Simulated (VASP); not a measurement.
A run of VASP 6.6.1 is set up as follows.

POSCAR

```
TiO2
1.0
    0.0000000000      2.4643256159      2.4643256159
    2.4643256159      0.0000000000      2.4643256159
    2.4643256159      2.4643256159      0.0000000000
Ti O
1 2
Direct
    0.0000000000      0.0000000000      0.0000000000
    0.2500000000      0.2500000000      0.2500000000
    0.7500000000      0.7500000000      0.7500000000
```

INCAR.step1

```
  ALGO = Normal
  EDIFF = 1E-5
  EDIFFG = -0.005
  ENCUT = 660
  GGA = PE
  GGA_COMPAT = False
  IBRION = 2
  ISIF = 3
  ISMEAR = 0
  LASPH = True
  LCHARG = False
  LREAL = False
  LWAVE = True
  NELM = 120
  NELMIN = 4
  NSW = 100
  PREC = Accurate
  SIGMA = 0.1
```

File INCAR.step2:

```
  ALGO = Normal
  EDIFF = 1E-7
  EDIFFG = -0.05
  ENCUT = 660
  GGA_COMPAT = False
  IBRION = 2
  ISIF = 3
  ISMEAR = 0
  ISTART = 1
  LASPH = True
  LCHARG = False
  LMIXTAU = True
  LREAL = False
  LWAVE = False
  METAGGA = R2SCAN
  NELM = 120
  NELMIN = 4
  NSW = 80
  PREC = Accurate
  SIGMA = 0.1
```

KPOINTS

```
k-points
0
Gamma
  8 8 8
```

Potentials or basis: VASP PAW PBE potentials, release 64 (Ti_sv, O).

Command:

```bash
$ cat potpaw_PBE.64/Ti_sv/POTCAR potpaw_PBE.64/O/POTCAR > POTCAR
$ cp INCAR.step1 INCAR
$ mpirun -np 1 vasp_std > vasp.out
$ cp INCAR.step2 INCAR
$ mpirun -np 1 vasp_std > vasp.out
```

**Question.** Predict the space group after relaxing (to 0.1 Å).

**Answer.** Fm-3m (No. 225).

**Question.** What does it give for the band gap on the k mesh?

**Answer.** 1.54 eV (least direct gap 2.23 eV).

**Question.** What does it give for the relaxed volume?

**Answer.** 9.24 Å³/atom.

The path:
```tsv
step	energy change (eV)	largest force (eV/Å)	pressure (GPa)	volume (Å³)
1	0.0000	0.0000	-18.48	29.93
2	0.0791	0.0000	31.17	25.22
3	-0.1402	0.0000	-0.44	27.71
```

Caveat: the PAW data sets were made with another functional, which shifts forces and pressure a little. A k mesh can miss the band edges.

Cost: the r2SCAN cell relaxation behind this (3 atoms in its input) took 9.6 min on one MPI rank of virtual AMD Turin. The host was shared with other jobs.
